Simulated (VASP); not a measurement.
# MgS (I4/mmm) in VASP: further runs

The runs below take MgS through electric field gradients, with LDA.

Everything below comes from runs of VASP 6.6.1. Logs are shortened: lines on timing, memory, paths and dates and some standing lists are left out, and cuts for length are marked.

## Step 1: The cell of the first run

Symmetry: I4/mmm, No. 139, tetragonal system. Conventional cell: a = 3.790 Å, b = 3.790 Å, c = 5.203 Å, α = 90.00°, β = 90.00°, γ = 90.00°. Mg (site symmetry 4/mmm) has 6 S at 2.60 to 2.68 Å within 3.4 Å. S (site symmetry 4/mmm) has 6 Mg at 2.60 to 2.68 Å within 3.4 Å.

## Step 2: Electric field gradients, LDA (equal xx and yy strain of +3 %)

Contents of INCAR:

```
PREC     = Accurate       # precision mode
ENCUT    = 520            # plane-wave cutoff, eV
EDIFF    = 1E-8           # SCF threshold, eV
ISMEAR   = -1             # smearing method
SIGMA    = 0.01           # smearing width, eV
LREAL    = F              # projectors in reciprocal space
LASPH    = T              # aspherical terms in the spheres
NELM     = 120            # most SCF steps
ALGO     = Normal         # electronic algorithm
ISIF     = 2              # what is computed and relaxed
LWAVE    = F              # write WAVECAR
LCHARG   = F              # write CHGCAR
GGA      = CA             # functional
LEFG     = T            
NBANDS   = 11             # bands
GGA_COMPAT= F
```

Contents of KPOINTS:

```
Automatic mesh
0
Gamma
  8 8 8
```

Contents of POSCAR:

```
MgS
1.0
    0.0000000000      2.6796995000      2.6016500000
    2.6796995000      0.0000000000      2.6016500000
    2.6796995000      2.6796995000      0.0000000000
Mg S
1 1
Direct
    0.0000000000      0.0000000000      0.0000000000
    0.5000000000      0.5000000000      0.5000000000
```

Potentials or basis: VASP PAW LDA potentials, release 64 (Mg, S).

Run with:

```sh
$ cat potpaw_LDA.64/Mg/POTCAR potpaw_LDA.64/S/POTCAR > POTCAR
$ mpirun -np 1 vasp_std > vasp.out
```

OUTCAR:

```text
PREC = Accurate
   ENCUT = 520
   EDIFF = 1E-8
   ISMEAR = -1
   LREAL = F
   LASPH = T
   NELM = 120
   ISIF = 2
   GGA = CA

 ion  position               nearest neighbor table
   1  0.000  0.000  0.000-   2 2.60   2 2.60   2 2.68   2 2.68   2 2.68   2 2.68
   2  0.500  0.500  0.500-   1 2.60   1 2.60   1 2.68   1 2.68   1 2.68   1 2.68

  LATTYP: Found a body centered tetragonal cell.
 ALAT       =     3.7896673760
 C/A-ratio  =     1.3730228761

  Lattice vectors:

 A1 = (   0.0000000000,  -2.6796995000,  -2.6016500000)
 A2 = (   0.0000000000,   2.6796995000,  -2.6016500000)
 A3 = (   2.6796995000,   0.0000000000,   2.6016500000)

Analysis of symmetry for initial positions (statically):
=====================================================================
 Subroutine PRICEL returns:
 Original cell was already a primitive cell.

 Routine SETGRP: Setting up the symmetry group for a
 body centered tetragonal supercell.

 Subroutine GETGRP returns: Found 16 space group operations
 (whereof 16 operations were pure point group operations)
 out of a pool of 16 trial point group operations.

The static configuration has the point symmetry D_4h.

Analysis of symmetry for dynamics (positions and initial velocities):
=====================================================================
 Subroutine PRICEL returns:
 Original cell was already a primitive cell.

 Routine SETGRP: Setting up the symmetry group for a
 body centered tetragonal supercell.

 Subroutine GETGRP returns: Found 16 space group operations
 (whereof 16 operations were pure point group operations)
 out of a pool of 16 trial point group operations.

The dynamic configuration has the point symmetry D_4h.

 Subroutine INISYM returns: Found 16 space group operations
 (whereof 16 operations are pure point group operations),
 and found     1 'primitive' translations

----------------------------------------------------------------------------------------

                                     Primitive cell

  volume of cell :      37.3638

  direct lattice vectors                    reciprocal lattice vectors
     0.000000000  2.679699500  2.601650000    -0.186588086  0.186588086  0.192185728
     2.679699500  0.000000000  2.601650000     0.186588086 -0.186588086  0.192185728
     2.679699500  2.679699500  0.000000000     0.186588086  0.186588086 -0.192185728

  length of vectors
     3.734885826  3.734885826  3.789667376     0.326443841  0.326443841  0.326443841

  position of ions in fractional coordinates (direct lattice)
     0.000000000  0.000000000  0.000000000
     0.500000000  0.500000000  0.500000000

  ion indices of the primitive-cell ions
   primitive index   ion index
                 1           1
                 2           2

----------------------------------------------------------------------------------------

 KPOINTS: Automatic mesh

Automatic generation of k-mesh.
 Grid dimensions read from file:
 generate k-points for:    8    8    8

 Generating k-lattice:

  Cartesian coordinates                     Fractional coordinates (reciprocal lattice)
    -0.023323511  0.023323511  0.024023216     0.125000000  0.000000000  0.000000000
     0.023323511 -0.023323511  0.024023216     0.000000000  0.125000000  0.000000000
     0.023323511  0.023323511 -0.024023216     0.000000000  0.000000000  0.125000000

  Length of vectors
     0.040805480  0.040805480  0.040805480

  Shift w.r.t. Gamma in fractional coordinates (k-lattice)
     0.000000000  0.000000000  0.000000000

 Subroutine IBZKPT returns following result:
 ===========================================

 Found     59 irreducible k-points:

 Following reciprocal coordinates:
            Coordinates               Weight
  0.000000  0.000000  0.000000      1.000000
  0.125000 -0.000000  0.000000      8.000000
  0.250000 -0.000000  0.000000      8.000000
  0.375000 -0.000000  0.000000      8.000000
  0.500000 -0.000000  0.000000      4.000000
  0.125000  0.125000  0.000000      2.000000
[... 16 lines left out ...]
  0.250000 -0.000000  0.125000     16.000000
  0.375000 -0.000000  0.125000     16.000000
 [... further k-points ...]
   k-points           NKPTS =     59   k-points in BZ     NKDIM =     59   number of bands    NBANDS=     11
   number of dos      NEDOS =    301   number of ions     NIONS =      2
   total plane-waves  NPLWV =  21952
   dimension x,y,z NGX =    28 NGY =   28 NGZ =   28
   dimension x,y,z NGXF=    56 NGYF=   56 NGZF=   56
   ions per type =               1   1
   NGX,Y,Z   is equivalent  to a cutoff of  12.46, 12.46, 12.28 a.u.
   NGXF,Y,Z  is equivalent  to a cutoff of  24.93, 24.93, 24.57 a.u.
 SYSTEM =  unknown system
   PREC   = accura    normal or accurate (medium, high low for compatibility)
   ISTART =      0    job   : 0-new  1-cont  2-samecut
   ICHARG =      2    charge: 1-file 2-atom 10-const
   ISPIN  =      1    spin polarized calculation?
   LNONCOLLINEAR =      F non collinear calculations
   LSORBIT =      F    spin-orbit coupling
   LASPH  =      T    aspherical Exc in radial PAW
   ENCUT  =  520.0 eV  38.22 Ry    6.18 a.u.   6.94  6.94  7.05*2*pi/ulx,y,z
   NELM   =    120;   NELMIN=  2; NELMDL= -5     # of ELM steps
   EDIFF  = 0.1E-07   stopping-criterion for ELM
   LREAL  =      F    real-space projection
   EDIFFG = 0.1E-06   stopping-criterion for IOM
   NSW    =      0    number of steps for IOM
   IBRION =     -1    ionic relax: 0-MD 1-quasi-New 2-CG
   NFREE  =      0    steps in history (QN), initial steepest desc. (CG)
   ISIF   =      2    stress and relaxation
   ISYM   =      2    0-nonsym 1-usesym 2-fastsym
   POTIM  = 0.5000    time-step for ionic-motion
   TEBEG  =    0.0;   TEEND  =   0.0 temperature during run
   PSTRESS=    0.0 pullay stress
   NELECT =       8.0000    total number of electrons
   NUPDOWN=      -1.0000    fix difference up-down
   EMIN   =  10.00;   EMAX   =-10.00  energy-range for DOS
   EFERMI =   0.00;   METHOD = LEGACY
   ISMEAR =    -1;   SIGMA  =   0.01  broadening in eV -4-tet -1-fermi 0-gaus
   EFERMI_NEDOS =   21; number of points for ismear=-14 and -15
   IALGO  =     38    algorithm
   IMIX   =      4    mixing-type and parameters
     AMIX     =   0.40;   BMIX     =  1.00
     AMIX_MAG =   1.60;   BMIX_MAG =  1.00
  volume/ion in A,a.u.               =      18.68       126.07
  Fermi-wavevector in a.u.,A,eV,Ry     =   0.979387  1.850774 13.050702  0.959200
  Thomas-Fermi vector in A             =   2.110237
   LORBIT       =      0    0 simple, 1 ext, 2 COOP (PROOUT), +10 PAW based schemes
   GGA     = CA    functional components
   LHFCALC =     F    Hartree Fock is set to
   AEXX    =    0.0000 exact exchange contribution
   IVDW    =     0    specifies the selected vdW correction
   LEPSILON=     F    determine dielectric tensor
   LRPA    =     F    only Hartree local field effects (RPA)
 non-spin polarized calculation
  energy-cutoff  :      520.00
  volume of cell :       37.36
 maximum number of plane-waves:      1022
   NGX = 13   NGY = 13   NGZ = 15

 number of electron       8.0000001 magnetization

 Free energy of the ion-electron system (eV)
  ---------------------------------------------------
  ext. energy  EPLUGINS =         0.00000000
  ---------------------------------------------------
  free energy    TOTEN  =        -9.49061808 eV

  energy without entropy =       -9.49061808  energy(sigma->0) =       -9.49061808

 E-fermi :   3.3431     XC(G=0):  -9.7462

 val. band max:        3.1097552710   @ k =   0.0000   0.0000   0.0000
 cond. band min:       5.4153267483   @ k =   0.5000   0.5000   0.0000
 fundamental gap:      2.3055714773
 Fermi energy:         3.3431288849

 k-point     1 :       0.0000    0.0000    0.0000
  band No.  band energies     occupation
      1      -9.2533      2.00000
      2       2.9704      2.00000
      3       3.1098      2.00000
      4       3.1098      2.00000
      5       6.1132      0.00000
      6      10.8400      0.00000
      7      10.8400      0.00000
      8      11.1328      0.00000
      9      13.0647      0.00000
     10      13.4474      0.00000
     11      15.1914      0.00000

 k-point     2 :       0.1250   -0.0000    0.0000
  band No.  band energies     occupation
      1      -9.1140      2.00000
      2       2.0146      2.00000
      3       2.9464      2.00000
      4       3.0048      2.00000
      5       6.9566      0.00000
      6      10.5522      0.00000
      7      11.0307      0.00000
      8      11.2684      0.00000
      9      12.3970      0.00000
     10      12.6670      0.00000
     11      15.0263      0.00000

 k-point     3 :       0.2500   -0.0000    0.0000
  band No.  band energies     occupation
      1      -8.7393      2.00000
      2       0.3425      2.00000
      3       2.7760      2.00000
      4       2.7763      2.00000
      5       7.6024      0.00000
      6      10.4940      0.00000
      7      10.7759      0.00000
      8      10.9582      0.00000
      9      13.1157      0.00000
     10      13.1401      0.00000
     11      14.3124      0.00000

 k-point     4 :       0.3750   -0.0000    0.0000
  band No.  band energies     occupation
      1      -8.2874      2.00000
      2      -1.0063      2.00000
      3       2.5755      2.00000
      4       2.6262      2.00000
      5       7.4560      0.00000
      6       9.8249      0.00000
      7      10.1473      0.00000
      8      12.0071      0.00000
      9      14.1406      0.00000
     10      14.9933      0.00000
     11      15.0769      0.00000
[... 239 lines left out ...]
 k-point    22 :       0.1250    0.0000    0.1250
  band No.  band energies     occupation
      1      -9.0729      2.00000
      2       2.0882      2.00000
      3       2.6700      2.00000
      4       2.8377      2.00000
      5       7.2732      0.00000
      6       9.9587      0.00000
      7      11.1548      0.00000
      8      11.5028      0.00000
      9      11.6513      0.00000
     10      13.5871      0.00000
     11      15.7548      0.00000

 k-point    23 :       0.2500   -0.0000    0.1250
  band No.  band energies     occupation
      1      -8.7815      2.00000
      2       0.8324      2.00000
      3       2.4668      2.00000
      4       2.5856      2.00000
      5       8.0313      0.00000
      6       9.7211      0.00000
      7      10.0810      0.00000
      8      11.6943      0.00000
      9      12.5679      0.00000
     10      13.9007      0.00000
     11      15.7347      0.00000

 k-point    24 :       0.3750   -0.0000    0.1250
  band No.  band energies     occupation
      1      -8.3507      2.00000
      2      -0.5162      2.00000
      3       2.2016      2.00000
      4       2.3562      2.00000
      5       8.0381      0.00000
      6       9.2984      0.00000
      7      10.8943      0.00000
      8      11.0645      0.00000
      9      13.9034      0.00000
     10      15.4710      0.00000
     11      15.5496      0.00000

 [... further k-points ...]
[... 5 lines left out ...]
  --------------------------------------------------------------------------------------
  -------------------------------------------------------------------------------------
  Total       -1.8587952     -1.8587952     -1.3873027      0.0000000     -0.0000000      0.0000000
  in kB      -79.7060082    -79.7060082    -59.4881902      0.0000000     -0.0000000      0.0000000
  external PRESSURE =     -72.9667356 kB  Pullay stress =       0.0000000 kB

 VOLUME and BASIS-vectors are now :
 -----------------------------------------------------------------------------
  energy-cutoff  :      520.00
  volume of cell :       37.36
      direct lattice vectors                 reciprocal lattice vectors
     0.000000000  2.679699500  2.601650000    -0.186588086  0.186588086  0.192185728
     2.679699500  0.000000000  2.601650000     0.186588086 -0.186588086  0.192185728
     2.679699500  2.679699500  0.000000000     0.186588086  0.186588086 -0.192185728

 POSITION                                       TOTAL-FORCE (eV/Angst)
 -----------------------------------------------------------------------------------
      0.00000      0.00000      0.00000         0.000000     -0.000000     -0.000000
      2.67970      2.67970      2.60165        -0.000000      0.000000      0.000000
 -----------------------------------------------------------------------------------
    total drift:                                0.000000      0.000000      0.000000

  FREE ENERGIE OF THE ION-ELECTRON SYSTEM (eV)
  ---------------------------------------------------
  free  energy   TOTEN  =        -9.4906180765 eV

  energy  without entropy=       -9.4906180765  energy(sigma->0) =       -9.49061808

 Electric field gradients (V/A^2)
---------------------------------------------------------------------
 ion       V_xx      V_yy      V_zz      V_xy      V_xz      V_yz
---------------------------------------------------------------------
   1       2.343     2.343    -4.686    -0.000    -0.000    -0.000
   2       0.547     0.547    -1.094    -0.000    -0.000    -0.000
---------------------------------------------------------------------

 Electric field gradients after diagonalization (V/A^2)
 (convention: |V_zz| > |V_xx| > |V_yy|)
----------------------------------------------------------------------
 ion       V_xx      V_yy      V_zz     asymmetry (V_yy - V_xx)/ V_zz
----------------------------------------------------------------------
   1       2.343     2.343    -4.686       0.000
   2       0.547     0.547    -1.094       0.000
----------------------------------------------------------------------

           NMR quadrupolar parameters

 Cq : quadrupolar parameter    Cq=e*Q*V_zz/h
 eta: asymmetry parameters     (V_yy - V_xx)/ V_zz
 Q  : nuclear electric quadrupole moment in mb (millibarn)
----------------------------------------------------------------------
 ion       Cq(MHz)       eta       Q (mb)
----------------------------------------------------------------------
   1      -0.011       0.000       1.000
   2      -0.003       0.000       1.000
----------------------------------------------------------------------
```

It took 20 s on 1 thread of Intel Xeon (Emerald Rapids), shared host; peak memory 0.15 GiB.

Results:

| Item | Value |
| --- | --- |
| Free energy | -9.4906 eV |
| Pressure | -7.3 GPa |
| Band gap on the k mesh | 2.31 eV (least direct gap 3.00 eV) |
| Largest electric field gradient by atom | Mg -4.7; S -1.1 V/Å² |

Electric field gradients, principal values (V/Å²):
```
atom  least  middle  greatest (by size)
1 Mg  2.343   2.343              -4.686
 2 S  0.547   0.547              -1.094
```

Caveat: the cell differs from its parent crystal (equal xx and yy strain of +3 %); the cell stands under tension; without QUAD_EFG the Cq values of the log hold for a quadrupole moment of 1 mb, not for the nuclei. A k mesh can miss the band edges.

(Part 1 of 2 ends here.)
